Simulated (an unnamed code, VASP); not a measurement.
**Cu in VASP and in the unnamed code**

INCAR

```
PREC = Accurate
ENCUT = 820
EDIFF = 1E-6
ISMEAR = 0
SIGMA = 0.15
LREAL = False
LASPH = True
NELM = 120
ALGO = Normal
ISIF = 2
LWAVE = False
LCHARG = True
GGA = PE
LELF = True
LVHAR = True
NBANDS = 16
GGA_COMPAT = False
```

KPOINTS

```
Automatic mesh
0
Gamma
  24 24 24
```

File POSCAR:

```
Cu
1.0
    0.0000000000      1.8578503108      2.0070356908
    1.8578503108      0.0000000000      2.0070356908
    1.8578503108      1.8578503108      0.0000000000
Cu
1
Direct
    0.0000000000      0.0000000000      0.0000000000
```

Input for the unnamed code:

```yaml
crystal:
  lattice:
    - [0.0, 1.8578503108, 2.0070356908]
    - [1.8578503108, 0.0, 2.0070356908]
    - [1.8578503108, 1.8578503108, 0.0]
  atoms:
    - { symbol: Cu, position: [0.0, 0.0, 0.0] }
basis:
  ecutwfc: 520.0
kpoints:
  mp_grid: { grid: [24, 24, 24] }
hamiltonian:
  xc: pbe
  pseudopotentials: { kind: paw, paw: { folder: soft_1 } }
scf:
  occupations: { method: gaussian, width: 0.15 }
output:
  forces: true
  stress: true
  eigenvalues: true
```

Alike in both runs: task single point; functional PBE; k mesh 24 × 24 × 24; occupations gaussian, width 0.15 eV; no spin polarisation.

```csv
,VASP,unnamed code
version,VASP 6.6.1,unnamed code
potentials or method,"VASP PAW PBE potentials, release 64 (Cu_sv_GW)","scalar-relativistic, plane waves, PAW"
plane-wave cutoff (eV),820,520
valence electrons in the cell,19,19
```

|  | VASP | unnamed code | unnamed code less VASP |
| --- | --- | --- | --- |
| gap on the k mesh at the Fermi level (eV) | none | none | - |
| pressure (GPa) | -14.4 | -14.2 | +0.26 |
| traceless stress, the component that is largest in VASP (GPa) | -2.46 | -2.44 | +0.017 |

A gap of «none» marks a metal or a gap that the smearing closes.

Cost of the runs:

- unnamed code: 31 s of wall time on 1 thread of an Arm Neoverse N1, started by `dft run input.yaml --threads 1 --pin off --max-ram 2048MiB --backend cpu --events-out ev --progress --plain --runs-dir out`.

Each time is that of a single run on a shared host, so it is rough. A time includes anything else that the run computed. The unnamed code was a development build. These times show the scale of the cost.
